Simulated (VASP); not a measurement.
Here is a VASP 6.6.1 calculation.

File INCAR:

```
SYSTEM = Ti
  PREC = Accurate
  ENCUT = 600
  EDIFF = 1E-8
  ISMEAR = -1
  SIGMA = 0.05
  LREAL = .FALSE.
  LASPH = .TRUE.
  NELM = 100
  ALGO = Normal
  ISIF = 3
  LWAVE = .FALSE.
  LCHARG = .FALSE.
  GGA = PS
  IBRION = 6
  NFREE = 2
  POTIM = 0.015
  NSW = 1
```

File KPOINTS:

```
regular mesh
0
G
  8 8 8
  0 0 0
```

The input POSCAR:

```
Ti
1.0
   -1.6410000000      1.6410000000      1.6410000000
    1.6410000000     -1.6410000000      1.6410000000
    1.6410000000      1.6410000000     -1.6410000000
Ti
1
Direct
    0.0000000000      0.0000000000      0.0000000000
```

Potentials or basis: VASP PAW PBE potentials, release 64 (Ti_sv).

Command:

```bash
$ cat potpaw_PBE.64/Ti_sv/POTCAR > POTCAR
$ mpirun -np 1 vasp_std > vasp.out
```

**Question.** What does it give for the elastic constants C11, C12, C44?

**Answer.** 74, 98, 51 GPa.

**Question.** Estimate the Voigt bulk modulus.

**Answer.** 90 GPa.

Elastic tensor in Voigt notation (GPa, in the Cartesian axes of the cell as first typed):
```
74 98 98  0  0  0
98 74 98  0  0  0
98 98 74  0  0  0
 0  0  0 51  0  0
 0  0  0  0 51  0
 0  0  0  0  0 51
```

On the elastic constants: the cell is under a tension of 7.0 GPa (a pressure of −7.0 GPa), the mean of the first three numbers on the first "in kB" line of OUTCAR. By the convention of its IBRION = 6 tables, VASP leaves the pressure out of the nine constants of the upper-left block (C11, C12, …, C33). The slopes of stress against strain, which give the moduli and decide stability, include it. So 7.0 GPa was taken from those nine, and the others, such as C44, are unchanged. That makes C11 74 GPa in place of 81, and the Voigt bulk modulus 90 GPa in place of 97.

Caveat: the cell is under stress, which shifts elastic constants; the elastic tensor has a negative eigenvalue, so either the cell is unstable as it stands or the mesh is too thin; the PAW data sets were made with another functional, which shifts forces and pressure a little.

The PBEsol elastic-constant run behind this took 86 s on one MPI rank of Intel Xeon 6975P-C (Granite Rapids). The host was shared with other jobs.
